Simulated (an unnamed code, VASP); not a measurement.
## One calculation of Ta3B2N, two programs

```
Ta B N
1.0
     3.79960    0.00000    0.00000
     0.00000    3.79960    0.00000
     0.00000    0.00000    6.41268
Ta B N
3 2 1
Direct
  0.00000 0.00000 0.22701
  0.00000 0.00000 0.77299
  0.50000 0.50000 0.50000
  0.00000 0.00000 0.50000
  0.50000 0.50000 0.00000
  0.00000 0.00000 0.00000
```

Alike in both runs: task single point; functional PBE; k mesh 4 × 4 × 4; occupations gaussian, width 0.1 eV; collinear spin.

|  | VASP | unnamed code |
| --- | --- | --- |
| version | VASP 6.6.1 | unnamed code |
| potentials or method | VASP PAW PBE potentials, release 64 (Ta_pv, B, N) | scalar-relativistic, plane waves, PAW |
| plane-wave cutoff (eV) | 600 | 420 |
| valence electrons in the cell | 44 | 50 |

|  | VASP | unnamed code | unnamed code less VASP |
| --- | --- | --- | --- |
| gap on the k mesh at the Fermi level (eV) | none | none | - |
| rms of the force components (eV/Å) | 8.624 | 7.499 | -1.1253 |
| net moment per atom (μB) | 0.00 | 0.00 | 0.000 |

Atom by atom the forces differ by 1.125 eV/Å (rms over components). A gap of «none» marks a metal or a gap that the smearing closes. VASP's potentials hold 44 valence electrons a cell and the unnamed code's 50, so a difference there can come from the potentials and not from the codes. The unnamed code's warnings: seeded moment not kept.

The k mesh is coarse, so the values compare programs but aren't converged. Spin-orbit coupling is off throughout.

Run times:

- unnamed code: 8 s of wall time on 1 thread of an AMD EPYC 7R43 (Zen 3), started by `dft run input.yaml --threads 1 --pin off --max-ram 2560MiB --backend cpu --events-out ev --progress --plain --runs-dir out`.

Each run was timed once on a host shared with other jobs, which can slow it. A time includes anything else that the run computed. The unnamed code was a development build.
